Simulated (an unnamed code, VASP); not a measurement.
One calculation of As, two programs

INCAR

```
PREC = Accurate
ENCUT = 600
EDIFF = 1E-6
ISMEAR = -1
SIGMA = 0.1
LREAL = F
LASPH = T
NELM = 100
ALGO = Normal
ISIF = 3
LWAVE = F
LCHARG = F
GGA = RP
IBRION = 2
NSW = 80
EDIFFG = -0.01
```

Contents of KPOINTS:

```
regular mesh
0
Gamma
  10 10 10
```

Contents of POSCAR:

```
As
1.0
    1.8807975058      1.0858789463      3.5140618606
   -1.8807975058      1.0858789463      3.5140618606
    0.0000000000     -2.1717578925      3.5140618606
As
2
Direct
    0.7740000000      0.7740000000      0.7740000000
    0.2260000000      0.2260000000      0.2260000000
```

Input for the unnamed code:

```yaml
crystal:
  lattice:
    - [1.8807975058, 1.0858789463, 3.5140618606]
    - [-1.8807975058, 1.0858789463, 3.5140618606]
    - [0.0, -2.1717578925, 3.5140618606]
  atoms:
    - { symbol: As, position: [0.774, 0.774, 0.774] }
    - { symbol: As, position: [0.226, 0.226, 0.226] }
hamiltonian:
  xc: rpbe
  pseudopotentials:
    kind: paw
    paw:
      As: "pseudopotentials/As.paw"
basis:
  ecutwfc: 420
  fft_grid_basis: typed
kpoints:
  mp_grid: { grid: [10, 10, 10], shift: [0, 0, 0] }
magnetization:
  spin_polarized: false
scf:
  occupations: { method: fermi_dirac, width: 0.1 }
relax:
  max_steps: 60
  f_tol: 0.01
  cell: {}
```

Alike in both runs: task relaxation of cell and atoms; functional RPBE; k mesh 10 × 10 × 10; occupations fermi-dirac, width 0.1 eV; no spin polarisation.

|  | VASP | unnamed code |
| --- | --- | --- |
| version | VASP 6.6.1 | unnamed code |
| potentials or method | VASP PAW PBE potentials, release 64 (As), cutoff 600 eV | plane waves (420 eV) with PAW, scalar-relativistic |
| valence electrons in the cell | 10 | 30 |

```csv
,VASP,unnamed code,unnamed code less VASP
relaxed volume (Å³/atom),36.78,39.89,+3.111
relaxed length of the cell vector where the two differ most in proportion (Å),6.711,7.238,+0.5275
```

VASP's potentials were made for PBE, not for RPBE. One of these differences is far larger than is usual between the two programs; its cause wasn't traced. VASP's potentials hold 10 valence electrons a cell and the unnamed code's 30, so a difference there can come from the potentials and not from the codes.

Noted on VASP's run: the volume moved by over 15 %.
